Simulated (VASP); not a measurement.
## BiH: single point with PBE

The system is BiH.

```xyz
2
Lattice="-1.8099 1.8099 2.9350 1.8099 -1.8099 2.9350 1.8099 1.8099 -2.9350" Properties=species:S:1:pos:R:3 pbc="T T T"
Bi    0.0000    0.0000    0.0000
H     0.0000    0.0000    2.9350
```

The cell was generated, and may not be a known phase.

```
Program             : VASP 6.6.1
Task                : single point
Functional          : PBE
Potentials or basis : VASP PAW PBE potentials, release 64 (Bi_d, H)
Cutoff              : 500 eV
k mesh              : 6 × 6 × 6
Occupations         : gaussian, width 0.1 eV
Spin                : no spin polarisation
```

```yaml
Pressure: -4.7 GPa
Band_gap_on_the_k_mesh: zero (bands 8 and 9 overlap by 5.17 eV)
```

Stress tensor (GPa, compression positive):
```
-5.77  0.00  0.00
 0.00 -5.77  0.00
 0.00  0.00 -2.65
```

Levels at points of the mesh, in eV from the Fermi level:
```tsv
k point	band 6	band 7	band 8	band 9	band 10	band 11
(0.00, 0.00, 0.00)	-13.10	-0.20	3.09	3.09	3.09	8.96
(0.50, 0.00, 0.00)	-10.82	-6.39	0.82	2.97	2.99	5.09
(0.50, 0.50, 0.00)	-9.84	-3.83	-2.93	-1.11	-0.06	4.49
(0.50, 0.50, 0.50)	-10.96	-4.39	-1.91	0.58	0.58	5.44
```

It took 14 s on 1 thread of Intel(R) Xeon(R) Processor (Emerald Rapids) (shared host), peak memory 0.16 GiB.

Caveat: the cell stands under tension; spin-orbit coupling is left out, which moves the levels of the heavy elements.
